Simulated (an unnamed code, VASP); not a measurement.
# AlN in VASP and in the unnamed code

```
CELL_PARAMETERS angstrom
3.10667 0.00000 0.00000
-1.55333 2.69045 0.00000
0.00000 0.00000 4.97840
ATOMIC_POSITIONS crystal
Al 0.26091 0.66667 0.00169
Al 0.66667 0.33333 0.50169
N 0.33333 0.66667 0.38331
N 0.66667 0.33333 0.88331
```

Alike in both runs: task single point; functional r2SCAN; k mesh 12 × 12 × 6; occupations gaussian, width 0.05 eV; no spin polarisation.

```csv
,VASP,unnamed code
version,VASP 6.6.1,unnamed code
potentials or method,"VASP PAW PBE potentials, release 64 (Al, N)","scalar-relativistic, plane waves, PAW"
plane-wave cutoff (eV),520,500
valence electrons in the cell,16,16
```

|  | VASP | unnamed code | unnamed code less VASP |
| --- | --- | --- | --- |
| gap on the k mesh at the Fermi level (eV) | 4.69 | 4.65 | -0.038 |
| least direct gap on the mesh (eV) | 4.69 | 4.65 | -0.038 |
| pressure (GPa) | 3.2 | 3.5 | +0.31 |
| traceless stress, the component that is largest in VASP (GPa) | 8.85 | 8.66 | -0.190 |
| rms of the force components (eV/Å) | 1.673 | 1.647 | -0.0263 |

VASP's potentials were made for PBE, not for r2SCAN. Atom by atom the forces differ by 0.027 eV/Å (rms over components).

Cost of the runs:

- unnamed code: 23 s of wall time on 2 threads of an Arm Neoverse V2, started by `dft run input.yaml --threads 2 --pin off --max-ram 5120MiB --backend cpu --events-out ev --progress --plain --runs-dir out`.

Each run was timed once on a host shared with other jobs, which can slow it. A run may also have computed things that aren't shown. The unnamed code was a development build.
